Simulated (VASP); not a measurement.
Write the native input for VASP 6.6.1 that does the following.

* Task: single point
* Functional: PBE
* Potentials or basis: VASP PAW PBE potentials, release 64 (Si, Cl)
* Cutoff: 500 eV
* k mesh: 4 × 4 × 4
* Occupations: gaussian, width 0.1 eV
* Spin: no spin polarisation
* Dipole correction: no
* Further INCAR settings: ALGO = Normal; EDIFF = 1e-06; NBANDS = 20

The structure of SiCl3 lies in POSCAR:

```
SiCl3
1.0
    0.0000000000      3.4274822945      3.4274822945
    3.4274822945      0.0000000000      3.4274822945
    3.4274822945      3.4274822945      0.0000000000
Si Cl
1 3
Direct
    0.0000000000      0.0000000000      0.0000000000
    0.5000000000      0.5000000000      0.5000000000
    0.2500000000      0.2500000000      0.2500000000
    0.7500000000      0.7500000000      0.7500000000
```

One way to write it, as run:

INCAR

```
SYSTEM = SiCl3
PREC     = Accurate       ! precision mode
ENCUT    = 500            ! plane-wave cutoff, eV
EDIFF    = 1E-6           ! SCF threshold, eV
ISMEAR   = 0              ! smearing method
SIGMA    = 0.1            ! smearing width, eV
LREAL    = .False.        ! projectors in reciprocal space
LASPH    = .True.         ! aspherical terms in the spheres
NELM     = 120            ! most SCF steps
ALGO     = Normal         ! electronic algorithm
ISIF     = 2              ! what is computed and relaxed
LWAVE    = .False.        ! write WAVECAR
LCHARG   = .False.        ! write CHGCAR
GGA      = PE             ! functional
NBANDS   = 20             ! bands
GGA_COMPAT= .False.
```

KPOINTS

```
regular mesh
0
Gamma
  4 4 4
  0 0 0
```

Potentials or basis: VASP PAW PBE potentials, release 64 (Si, Cl).

Run with:

```sh
$ cat potpaw_PBE.64/Si/POTCAR potpaw_PBE.64/Cl/POTCAR > POTCAR
$ mpirun -np 1 vasp_std > vasp.out
```

Results of the run:

| Quantity | Value |
| --- | --- |
| Pressure | -0.4 GPa |
| Band gap on the k mesh | zero (an odd number of electrons rules out a gap without spin polarisation) |

Caveat: the k points lie up to 0.40 Å⁻¹ apart, too coarse for converged energies and pressures of a metal; an odd number of electrons without spin polarisation forces a metal; a magnetic or distorted state may lie lower.

Run time: 11 s on 1 thread of Intel Xeon 8481C (shared host), peak memory 0.19 GiB.
